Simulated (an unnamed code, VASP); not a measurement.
ZnS: VASP beside the unnamed code

```
CELL_PARAMETERS angstrom
-2.72156 -2.72156 0.00000
2.72156 -2.72156 0.00000
-0.45341 0.00000 10.88626
ATOMIC_POSITIONS crystal
Zn 0.92191 0.07809 0.93750
Zn 0.48438 0.51562 0.18750
Zn 0.96356 0.03644 0.43750
Zn 0.44273 0.55727 0.68750
S 0.47397 0.02603 0.31250
S 0.95314 0.54686 0.56250
S 0.43232 0.06768 0.81250
S 0.99479 0.50521 0.06250
```

Alike in both runs: task single point; functional PBE; k mesh 7 × 7 × 3; occupations gaussian, width 0.05 eV; no spin polarisation.

|  | VASP | unnamed code |
| --- | --- | --- |
| version | VASP 6.6.1 | unnamed code |
| potentials or method | VASP PAW PBE potentials, release 64 (Zn, S) | scalar-relativistic, plane waves, PAW |
| plane-wave cutoff (eV) | 520 | 420 |
| valence electrons in the cell | 72 | 72 |

```csv
,VASP,unnamed code,unnamed code less VASP
gap on the k mesh at the Fermi level (eV),1.89,1.89,-0.004
least direct gap on the mesh (eV),1.89,1.89,-0.004
pressure (GPa),1.1,0.9,-0.15
"traceless stress, the component that is largest in VASP (GPa)",2.53,2.52,-0.011
rms of the force components (eV/Å),0.567,0.563,-0.0037
```

Atom by atom the forces differ by 0.004 eV/Å (rms over components). The functional is the same, so the differences come from potentials, cutoffs and numerics.

Time and hardware:

|  | VASP | unnamed code |
| --- | --- | --- |
| wall time | not given | 25 s |
| run on | 1 core | 2 threads |
| processor | Intel Xeon Platinum 8488C (Sapphire Rapids) | Arm Neoverse V2 |
| launch command | `mpirun -np 1 vasp_std > vasp.out` | `dft run input.yaml --threads 2 --pin off --max-ram 5120MiB --backend cpu --events-out ev --progress --plain --runs-dir out` |

Each run was timed once on a host shared with other jobs, which can slow it. A time includes anything else that the run computed. The unnamed code was a development build. These times show the scale of the cost.
